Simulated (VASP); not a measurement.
# AsSe2I (P1) in VASP: single point with PBE

Aim: the single point of AsSe2I with PBE.

Everything below comes from runs of VASP 6.6.1. Logs are shortened: lines on timing, memory, paths and dates and some standing lists are left out, and cuts for length are marked.

## Step 1: The cell of the first run

The typed cell holds 8 atoms: a = 6.258 Å, b = 6.235 Å, c = 6.282 Å, α = 93.46°, β = 89.68°, γ = 91.81°.

## Step 2: Single point, PBE, collinear spin

File INCAR:

```
ALGO     = Normal         # electronic algorithm
EDIFF    = 1E-6           # SCF threshold, eV
ENCUT    = 520            # plane-wave cutoff, eV
GGA      = PE             # functional
ISIF     = 2              # what is computed and relaxed
ISMEAR   = -1             # smearing method
ISPIN    = 2              # spin polarisation
LASPH    = T              # aspherical terms in the spheres
LCHARG   = T              # write CHGCAR
LELF     = T              # ELF
LORBIT   = 11             # projections on sites
LREAL    = F              # projectors in reciprocal space
LVHAR    = T            
LWAVE    = F              # write WAVECAR
MAGMOM   = 0.125 0.125 0.125 0.125 0.125 0.125 0.125 0.125 # initial moments
NBANDS   = 38             # bands
NELECT   = 47.0         
NELM     = 150            # most SCF steps
PREC     = Accurate       # precision mode
SIGMA    = 0.0439         # smearing width, eV
```

File KPOINTS:

```
Automatic mesh
0
Gamma
  3 3 3
  0 0.5 0
```

File POSCAR:

```
AsSe2I
1.0
    6.2575120000     -0.0149080000      0.0623480000
   -0.1814100000      6.2319440000     -0.0418480000
   -0.0280320000     -0.3380650000      6.2729090000
I As Se
2 2 4
Direct
    0.2799930000      0.7260160000      0.0636970000
    0.7150110000      0.2655090000      0.9379260000
    0.1877650000      0.2516080000      0.4489220000
    0.8094480000      0.7508120000      0.5377510000
    0.2322610000      0.7360490000      0.4958940000
    0.7546750000      0.2771080000      0.4929550000
    0.2624300000      0.2812910000      0.0410440000
    0.7445680000      0.7298730000      0.9709090000
```

Potentials or basis: VASP PAW PBE potentials, release 64 (I, As, Se).

Command:

```sh
$ cat potpaw_PBE.64/I/POTCAR potpaw_PBE.64/As/POTCAR potpaw_PBE.64/Se/POTCAR > POTCAR
$ mpirun -np 1 vasp_std > vasp.out
```

OUTCAR:

```text
EDIFF = 1E-6
   ENCUT = 520
   GGA = PE
   ISIF = 2
   ISMEAR = -1
   ISPIN = 2
   LASPH = T
   LORBIT = 11
   LREAL = F
   NELECT = 47.0
   NELM = 150
   PREC = Accurate

 ion  position               nearest neighbor table
   1  0.280  0.726  0.064-   5 2.73   7 2.77   8 2.96
   2  0.715  0.266  0.938-   6 2.81   8 2.89   7 2.91
   3  0.188  0.252  0.449-   7 2.62   6 2.73
   4  0.809  0.751  0.538-   5 2.66   8 2.76
   5  0.232  0.736  0.496-   4 2.66   1 2.73
   6  0.755  0.277  0.493-   3 2.73   2 2.81
   7  0.262  0.281  0.041-   3 2.62   1 2.77   2 2.91
   8  0.745  0.730  0.971-   4 2.76   2 2.89   1 2.96

  LATTYP: Found a triclinic cell.
 ALAT       =     6.2347242812
 B/A-ratio  =     1.0075946103
 C/A-ratio  =     1.0037076342
 COS(alpha) =     0.0056148604
 COS(beta)  =     0.0315432919
 COS(gamma) =     0.0603626875

  Lattice vectors:

 A1 = (  -0.1814100000,   6.2319440000,  -0.0418480000)
 A2 = (   0.0280320000,   0.3380650000,  -6.2729090000)
 A3 = (  -6.2575120000,   0.0149080000,  -0.0623480000)

Analysis of symmetry for initial positions (statically):
=====================================================================
 Subroutine PRICEL returns:
 Original cell was already a primitive cell.

 Routine SETGRP: Setting up the symmetry group for a
 triclinic supercell.

 Subroutine GETGRP returns: Found  1 space group operations
 (whereof  1 operations were pure point group operations)
 out of a pool of  2 trial point group operations.

The static configuration has the point symmetry C_1 .

Analysis of symmetry for dynamics (positions and initial velocities):
=====================================================================
 Subroutine PRICEL returns:
 Original cell was already a primitive cell.

 Routine SETGRP: Setting up the symmetry group for a
 triclinic supercell.

 Subroutine GETGRP returns: Found  1 space group operations
 (whereof  1 operations were pure point group operations)
 out of a pool of  2 trial point group operations.

The dynamic configuration has the point symmetry C_1 .

Analysis of structural, dynamic, and magnetic symmetry:
=====================================================================
 Subroutine PRICEL returns:
 Original cell was already a primitive cell.

 Routine SETGRP: Setting up the symmetry group for a
 triclinic supercell.

[... 146 lines left out ...]

 Free energy of the ion-electron system (eV)
  ---------------------------------------------------
  ext. energy  EPLUGINS =         0.00000000
  ---------------------------------------------------
  free energy    TOTEN  =       -26.13285452 eV

  energy without entropy =      -26.09582906  energy(sigma->0) =      -26.11434179

 E-fermi :   3.3000     XC(G=0):  -8.6503

 val. band max:        3.2839003456   @ k =   0.0000   0.1667   0.0000
 cond. band min:       3.3045442860   @ k =  -0.3333  -0.1667   0.3333
 fundamental gap:      0.0206439404
 Fermi energy:         3.3000015738

 spin component 1

 k-point     1 :       0.0000    0.1667    0.0000
  band No.  band energies     occupation
      1     -11.5902      1.00000
      2     -10.5633      1.00000
      3      -9.8454      1.00000
      4      -9.6354      1.00000
      5      -8.7879      1.00000
      6      -8.6338      1.00000
[... 521 lines left out ...]
     34       8.6027      0.00000
     35       9.1713      0.00000
 Fermi energy:         3.3000015738

 spin component 2

 k-point     1 :       0.0000    0.1667    0.0000
  band No.  band energies     occupation
      1     -11.5902      1.00000
      2     -10.5633      1.00000
      3      -9.8454      1.00000
      4      -9.6354      1.00000
      5      -8.7879      1.00000
      6      -8.6338      1.00000
[... 521 lines left out ...]
     34       8.6028      0.00000
     35       9.1713      0.00000
 [bands above 35 left out]

------------------------ aborting loop because EDIFF is reached ----------------------------------------

  FORCE on cell =-STRESS in cart. coord.  units (eV):
  Direction    XX          YY          ZZ          XY          YZ          ZX
  --------------------------------------------------------------------------------------
  -------------------------------------------------------------------------------------
  Total       -9.9517855    -18.5953616     -8.3901571     -0.2951077      0.2036879     -2.5252236
  in kB      -65.2046535   -121.8378459    -54.9727771     -1.9335624      1.3345747    -16.5454060
  external PRESSURE =     -80.6717588 kB  Pullay stress =       0.0000000 kB

 VOLUME and BASIS-vectors are now :
 -----------------------------------------------------------------------------
  energy-cutoff  :      520.00
  volume of cell :      244.53
      direct lattice vectors                 reciprocal lattice vectors
     6.257512000 -0.014908000  0.062348000     0.159809405  0.004658485  0.000965206
    -0.181410000  6.231944000 -0.041848000     0.000296236  0.160530300  0.008652761
    -0.028032000 -0.338065000  6.272909000    -0.001586409  0.001024632  0.159463803

 POSITION                                       TOTAL-FORCE (eV/Angst)
 -----------------------------------------------------------------------------------
      1.61857      4.49878      0.38664        -0.438313      0.672817     -1.384835
      4.39973      1.32690      5.91699         0.815040     -0.283196      0.982292
      1.11671      1.41344      2.81722        -0.836186      0.670586     -0.586080
      4.91385      4.48516      3.39231         0.844399     -0.725022      0.670736
      1.30595      4.41591      3.09438        -1.530049     -0.713770      1.202677
      4.65830      1.54902      3.12772         1.414210      0.758954     -0.873706
      1.58998      1.73520      0.26206        -0.990506     -0.681489      1.123923
      4.49952      4.20920      6.10630         0.721404      0.301120     -1.135006
 -----------------------------------------------------------------------------------
    total drift:                               -0.000024      0.000100      0.000153

  FREE ENERGIE OF THE ION-ELECTRON SYSTEM (eV)
  ---------------------------------------------------
  free  energy   TOTEN  =       -26.1328545217 eV

  energy  without entropy=      -26.0958290609  energy(sigma->0) =      -26.11434179

 total charge

# of ion       s       p       d       tot
------------------------------------------
    1        1.570   2.498   0.059   4.126
    2        1.568   2.497   0.052   4.116
    3        1.351   1.101   0.025   2.478
    4        1.352   1.093   0.024   2.468
    5        1.518   2.086   0.031   3.635
    6        1.518   2.077   0.026   3.622
    7        1.524   2.079   0.035   3.638
    8        1.522   2.060   0.027   3.610
--------------------------------------------------
tot         11.923  15.491   0.280  27.694

 magnetization (x)

# of ion       s       p       d       tot
------------------------------------------
    1        0.000  -0.000  -0.000  -0.000
    2        0.000   0.000   0.000   0.000
    3        0.000  -0.000  -0.000  -0.000
    4        0.000   0.000   0.000   0.000
    5        0.000  -0.000  -0.000  -0.000
    6        0.000   0.000  -0.000   0.000
    7        0.000   0.000   0.000   0.000
    8       -0.000  -0.000  -0.000  -0.000
--------------------------------------------------
tot          0.000   0.000  -0.000   0.000
```

stdout:

```text
POSCAR found type information on POSCAR I AsSe
 POSCAR found :  3 types and       8 ions
 scaLAPACK will be used
 LDA part: xc-table for (Slater+PW92), standard interpolation
 POSCAR, INCAR and KPOINTS ok, starting setup
 FFT: planning ... GRIDC
 FFT: planning ... GRID_SOFT
 FFT: planning ... GRID
 WAVECAR not read
 entering main loop
 the old and the new charge density differ
 old charge density:    48.00000 new   47.00000
    0.135E+01
```

Wall time 3.2 min (1 thread of AMD EPYC 7R43 (Zen 3), shared host); peak memory 0.47 GiB.

What came out:

- Free energy: -26.1329 eV
- Largest force: 2.073 eV/Å
- Net moment: 0.00 μB per cell
- Valence electrons inside the program's atomic spheres: I 4.13, 4.12; As 2.48, 2.47; Se 3.63, 3.62, 3.64, 3.61

Forces in eV/Å, atoms in the order of the input:
```
I   -0.438  0.673 -1.385
I    0.815 -0.283  0.982
As  -0.836  0.671 -0.586
As   0.844 -0.725  0.671
Se  -1.530 -0.714  1.203
Se   1.414  0.759 -0.874
Se  -0.991 -0.681  1.124
Se   0.721  0.301 -1.135
```

Caveat: the cell carries a net charge on a neutralising background, which shifts energy and pressure; the cell is charged against a uniform background, so pressure and absolute levels hang on convention; spin-orbit coupling is left out, which moves the levels of the heavy elements; forces of over 1 eV/Å act on the atoms, so gaps and moduli don't describe the material at rest.
